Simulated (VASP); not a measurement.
# GaSb (F-43m) in VASP: single point with PBE

Aim: the single point of GaSb with PBE.

All numbers are computed with VASP 6.6.1; they aren't measurements. Logs are shortened: lines on timing, memory, paths and dates and some standing lists are left out, and cuts for length are marked.

## (1) The cell of the first run

The structure is cubic, space group F-43m (No. 216). Conventional cell: a = 6.214 Å, b = 6.214 Å, c = 6.214 Å, α = 90.00°, β = 90.00°, γ = 90.00°. Within 3.5 Å of Ga (site symmetry -43m) lie 4 Sb at 2.69 Å. Within 3.5 Å of Sb (site symmetry -43m) lie 4 Ga at 2.69 Å.

## (2) Single point, PBE

File POSCAR:

```
GaSb
1.0
    0.0000000000      3.1071657094      3.1071657094
    3.1071657094      0.0000000000      3.1071657094
    3.1071657094      3.1071657094      0.0000000000
Ga Sb
1 1
Direct
    0.0000000000      0.0000000000      0.0000000000
    0.2500000000      0.2500000000      0.2500000000
```

File INCAR.step1:

```
  PREC = Accurate
  ENCUT = 400
  EDIFF = 1E-6
  ISMEAR = 0
  SIGMA = 0.1
  LREAL = F
  LASPH = T
  NELM = 120
  ALGO = Normal
  ISIF = 2
  LWAVE = F
  LCHARG = T
  GGA = PE
  NBANDS = 16
  GGA_COMPAT = F
  NEDOS = 2001
  LORBIT = 11
```

File KPOINTS.step1:

```
Automatic mesh
0
Gamma
  12 12 12
```

File INCAR.step2:

```
  PREC = Accurate
  ENCUT = 400
  EDIFF = 1E-6
  ISMEAR = -5
  SIGMA = 0.1
  LREAL = F
  LASPH = T
  NELM = 120
  ALGO = Normal
  ISIF = 2
  LWAVE = F
  LCHARG = F
  GGA = PE
  LORBIT = 10
  NBANDS = 16
  NEDOS = 1001
  ICHARG = 11
  GGA_COMPAT = F
```

File KPOINTS.step2:

```
Automatic mesh
0
Gamma
  18 18 18
```

Potentials or basis: VASP PAW PBE potentials, release 64 (Ga_d, Sb).

Run with:

```bash
$ cat potpaw_PBE.64/Ga_d/POTCAR potpaw_PBE.64/Sb/POTCAR > POTCAR
$ cp INCAR.step1 INCAR
$ cp KPOINTS.step1 KPOINTS
$ mpirun -np 1 vasp_std > vasp.out
$ cp INCAR.step2 INCAR
$ cp KPOINTS.step2 KPOINTS
$ mpirun -np 1 vasp_std > vasp.out
```

OUTCAR:

```text
PREC = Accurate
   ENCUT = 400
   EDIFF = 1E-6
   ISMEAR = -5
   LREAL = F
   LASPH = T
   NELM = 120
   ISIF = 2
   GGA = PE
   LORBIT = 10
   ICHARG = 11

 ion  position               nearest neighbor table
   1  0.000  0.000  0.000-   2 2.69   2 2.69   2 2.69   2 2.69
   2  0.250  0.250  0.250-   1 2.69   1 2.69   1 2.69   1 2.69

  LATTYP: Found a face centered cubic cell.
 ALAT       =     6.2143314188

  Lattice vectors:

 A1 = (   0.0000000000,   3.1071657094,   3.1071657094)
 A2 = (   3.1071657094,   0.0000000000,   3.1071657094)
 A3 = (   3.1071657094,   3.1071657094,   0.0000000000)

Analysis of symmetry for initial positions (statically):
=====================================================================
 Subroutine PRICEL returns:
 Original cell was already a primitive cell.

 Routine SETGRP: Setting up the symmetry group for a
 face centered cubic supercell.

 Subroutine GETGRP returns: Found 24 space group operations
 (whereof 24 operations were pure point group operations)
 out of a pool of 48 trial point group operations.

The static configuration has the point symmetry T_d .

Analysis of symmetry for dynamics (positions and initial velocities):
=====================================================================
 Subroutine PRICEL returns:
 Original cell was already a primitive cell.

 Routine SETGRP: Setting up the symmetry group for a
 face centered cubic supercell.

 Subroutine GETGRP returns: Found 24 space group operations
 (whereof 24 operations were pure point group operations)
 out of a pool of 48 trial point group operations.

The dynamic configuration has the point symmetry T_d .

 Subroutine INISYM returns: Found 24 space group operations
 (whereof 24 operations are pure point group operations),
 and found     1 'primitive' translations

----------------------------------------------------------------------------------------

                                     Primitive cell

  volume of cell :      59.9961

  direct lattice vectors                    reciprocal lattice vectors
[... 78 lines left out ...]
   NGXF,Y,Z  is equivalent  to a cutoff of  22.70, 22.70, 22.70 a.u.
 SYSTEM =  unknown system
   PREC   = accura    normal or accurate (medium, high low for compatibility)
   ISTART =      0    job   : 0-new  1-cont  2-samecut
   ICHARG =     11    charge: 1-file 2-atom 10-const
   ISPIN  =      1    spin polarized calculation?
   LNONCOLLINEAR =      F non collinear calculations
   LSORBIT =      F    spin-orbit coupling
   LASPH  =      T    aspherical Exc in radial PAW
   ENCUT  =  400.0 eV  29.40 Ry    5.42 a.u.   7.17  7.17  7.17*2*pi/ulx,y,z
   NELM   =    120;   NELMIN=  2; NELMDL=  0     # of ELM steps
   EDIFF  = 0.1E-05   stopping-criterion for ELM
   LREAL  =      F    real-space projection
[... 7 lines left out ...]
   TEBEG  =    0.0;   TEEND  =   0.0 temperature during run
   PSTRESS=    0.0 pullay stress
   NELECT =      18.0000    total number of electrons
   NUPDOWN=      -1.0000    fix difference up-down
   EMIN   =  10.00;   EMAX   =-10.00  energy-range for DOS
   EFERMI =   0.00;   METHOD = LEGACY
   ISMEAR =    -5;   SIGMA  =   0.10  broadening in eV -4-tet -1-fermi 0-gaus
   EFERMI_NEDOS =   21; number of points for ismear=-14 and -15
   IALGO  =     38    algorithm
   IMIX   =      4    mixing-type and parameters
     AMIX     =   0.40;   BMIX     =  1.00
     AMIX_MAG =   1.60;   BMIX_MAG =  1.00
  volume/ion in A,a.u.               =      30.00       202.44
  Fermi-wavevector in a.u.,A,eV,Ry     =   1.095951  2.071048 16.342083  1.201109
  Thomas-Fermi vector in A             =   2.232284
   LORBIT       =     10    0 simple, 1 ext, 2 COOP (PROOUT), +10 PAW based schemes
   GGA     = PE    functional components
   LHFCALC =     F    Hartree Fock is set to
   AEXX    =    0.0000 exact exchange contribution
   IVDW    =     0    specifies the selected vdW correction
   LEPSILON=     F    determine dielectric tensor
   LRPA    =     F    only Hartree local field effects (RPA)
 non-spin polarized calculation
 Fermi weights with tetrahedron method with Bloechl corrections
  energy-cutoff  :      400.00
  volume of cell :       60.00
 maximum number of plane-waves:      1113
 NGX is ok and might be reduce to    30

 number of electron      18.0000017 magnetization

 Free energy of the ion-electron system (eV)
  ---------------------------------------------------
  ext. energy  EPLUGINS =         0.00000000
  ---------------------------------------------------
  free energy    TOTEN  =        -7.37178412 eV

  energy without entropy =       -7.37178412  energy(sigma->0) =       -7.37178412

 E-fermi :   4.4022     XC(G=0):  -8.8862

 val. band max:        4.4022394126   @ k =   0.0000   0.0000   0.0000
 cond. band min:       4.4022397650   @ k =   0.0000   0.0000   0.0000
 fundamental gap:      0.0000003524
 Fermi energy:         4.4022467620

 k-point     1 :       0.0000    0.0000    0.0000
  band No.  band energies     occupation
      1     -10.5441      2.00000
      2     -10.5440      2.00000
      3     -10.5440      2.00000
      4     -10.5003      2.00000
      5     -10.5003      2.00000
      6      -6.7588      2.00000
[... 433 lines left out ...]
      3     -10.5386      2.00000
      4     -10.5013      2.00000
      5     -10.5004      2.00000
      6      -6.1946      2.00000
[... 8 lines left out ...]
     15      11.6673      0.00000
     16      12.4352      0.00000

 [... further k-points ...]
[... 5 lines left out ...]
  --------------------------------------------------------------------------------------
  -------------------------------------------------------------------------------------
  Total       -0.0730616     -0.0730616     -0.0730616     -0.0000000      0.0000000     -0.0000000
  in kB       -1.9510869     -1.9510869     -1.9510869     -0.0000000      0.0000000     -0.0000000
  external PRESSURE =      -1.9510869 kB  Pullay stress =       0.0000000 kB

 VOLUME and BASIS-vectors are now :
 -----------------------------------------------------------------------------
  energy-cutoff  :      400.00
  volume of cell :       60.00
      direct lattice vectors                 reciprocal lattice vectors
     0.000000000  3.107165709  3.107165709    -0.160918357  0.160918357  0.160918357
     3.107165709  0.000000000  3.107165709     0.160918357 -0.160918357  0.160918357
     3.107165709  3.107165709  0.000000000     0.160918357  0.160918357 -0.160918357

 POSITION                                       TOTAL-FORCE (eV/Angst)
 -----------------------------------------------------------------------------------
      0.00000      0.00000      0.00000         0.000000      0.000000      0.000000
      1.55358      1.55358      1.55358        -0.000000     -0.000000     -0.000000
 -----------------------------------------------------------------------------------
    total drift:                               -0.000000     -0.000000     -0.000000

  FREE ENERGIE OF THE ION-ELECTRON SYSTEM (eV)
  ---------------------------------------------------
  free  energy   TOTEN  =        -7.3717841181 eV

  energy  without entropy=       -7.3717841181  energy(sigma->0) =       -7.37178412

 total charge

# of ion       s       p       d       tot
------------------------------------------
    1        0.913   0.722   9.957  11.592
    2        1.135   1.310   0.025   2.470
--------------------------------------------------
tot          2.047   2.032   9.982  14.062
```

OSZICAR.step1:

```text
N       E                     dE             d eps       ncg     rms          rms(c)
DAV:   1     0.746610700505E+02    0.74661E+02   -0.76299E+03  2352   0.118E+03
DAV:   2    -0.161277503949E+01   -0.76274E+02   -0.73739E+02  2768   0.266E+02
DAV:   3    -0.731641127554E+01   -0.57036E+01   -0.56921E+01  2792   0.602E+01
DAV:   4    -0.741704859322E+01   -0.10064E+00   -0.10063E+00  2856   0.907E+00
DAV:   5    -0.741948830342E+01   -0.24397E-02   -0.24397E-02  2984   0.125E+00    0.300E+00
DAV:   6    -0.738097753653E+01    0.38511E-01   -0.61203E-02  3296   0.372E+00    0.179E+00
DAV:   7    -0.737037236504E+01    0.10605E-01   -0.34071E-02  2696   0.146E+00    0.340E-01
DAV:   8    -0.737132284405E+01   -0.95048E-03   -0.42215E-03  3024   0.722E-01    0.722E-02
DAV:   9    -0.737179755042E+01   -0.47471E-03   -0.62944E-04  2720   0.197E-01    0.303E-02
DAV:  10    -0.737185005248E+01   -0.52502E-04   -0.54377E-05  2928   0.417E-02    0.877E-03
DAV:  11    -0.737186442628E+01   -0.14374E-04   -0.21105E-05  2640   0.314E-02    0.567E-03
DAV:  12    -0.737186550681E+01   -0.10805E-05   -0.18140E-06  2952   0.789E-03    0.161E-03
DAV:  13    -0.737186526521E+01    0.24160E-06   -0.80239E-08  1752   0.298E-03
   1 F= -.73718653E+01 E0= -.73717968E+01  d E =-.136872E-03
```

It took 1.8 min on 1 thread of Intel Xeon 8481C, shared host; peak memory 0.26 GiB.

What came out:

```yaml
Valence_electrons_inside_the_program's_atomic_spheres: Ga 11.59; Sb 2.47
```

Caveat: spin-orbit coupling is left out, which moves the levels of the heavy elements.
